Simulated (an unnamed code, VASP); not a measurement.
# GaN in VASP and in the unnamed code

```
Ga N
1.0
     0.00000    2.15069    2.15069
     2.15069    0.00000    2.15069
     2.15069    2.15069    0.00000
Ga N
1 1
Direct
  0.00000 0.00000 0.00000
  0.50000 0.50000 0.50000
```

Change from the starting cell: hydrostatic strain +2.0%.

Alike in both runs: task single point; functional HSE06; k mesh 8 × 8 × 8; no spin polarisation.

|  | VASP | unnamed code |
| --- | --- | --- |
| version | VASP 6.6.1 | unnamed code |
| potentials or method | VASP PAW PBE potentials, release 64 (Ga_d, N) | plane waves, PAW |
| plane-wave cutoff (eV) | 520 | 420 |
| occupations | gaussian, width 0.01 eV | fixed |
| valence electrons in the cell | 18 | 18 |

|  | VASP | unnamed code | unnamed code less VASP |
| --- | --- | --- | --- |
| gap on the k mesh at the Fermi level (eV) | 1.49 | 1.50 | +0.008 |
| pressure (GPa) | -13.3 | -14.1 | -0.87 |

The unnamed code's warnings: stress exchange threshold loose, stress scf threshold loose.

How long it took:

|  | VASP | unnamed code |
| --- | --- | --- |
| wall time | not given | 28 s |
| run on | 4 cores (one MPI rank each) | 2 threads |
| processor | virtual AMD Turin | AMD EPYC 7R13 (Zen 3) |
| GPUs | none | 1 NVIDIA H100 GPU |
| launch command | `mpirun -np 4 vasp_std > vasp.out` | not recorded |

Each run was timed once on a shared host, so it is rough. A run may also have computed things that aren't shown. The unnamed code was a development build.
